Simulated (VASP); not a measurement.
TaN, 2 atoms in the cell. The structure is hexagonal, space group P-6m2 (No. 187). The conventional cell has a = 2.907 Å, b = 2.907 Å, c = 2.851 Å, α = 90.00°, β = 90.00°, γ = 120.00°. Within 3.0 Å of Ta (site symmetry -6m2) lie 6 N at 2.20 Å and 8 Ta at 2.85 to 2.91 Å. N (site symmetry -6m2) has 6 Ta at 2.20 Å and 8 N at 2.85 to 2.91 Å within 3.0 Å. 

| Quantity | Value |
| --- | --- |
| Program | VASP 6.6.1 |
| Task | relaxation of cell and atoms |
| Functional | LDA |
| Potentials or basis | VASP PAW LDA potentials, release 64 (Ta_pv, N) |
| Cutoff | 600 eV |
| k mesh | 18 × 18 × 14 |
| Occupations | fermi-dirac, width 0.15 eV |
| Spin | no spin polarisation |
| Target pressure | 50 GPa |
| Dipole correction | no |
| Further INCAR settings | ALGO = Normal; EDIFF = 1e-07; IBRION = 2; EDIFFG = -0.001; NSW = 80; ISIF = 3 |

Potentials or basis: VASP PAW LDA potentials, release 64 (Ta_pv, N).

Command:

```console
$ cat potpaw_LDA.64/Ta_pv/POTCAR potpaw_LDA.64/N/POTCAR > POTCAR
$ mpirun -np 1 vasp_std > vasp.out
```

Hardware: 1 thread of Oxide Virtual Turin-like Processor, on a shared host.

Problem. Estimate the wall time of this run.

Solution. Run time: 6.5 min on 1 thread of Oxide Virtual Turin-like Processor, on a shared host, peak memory 0.2 GiB. Counts: scf iterations 84, k points 296, ion steps 16.
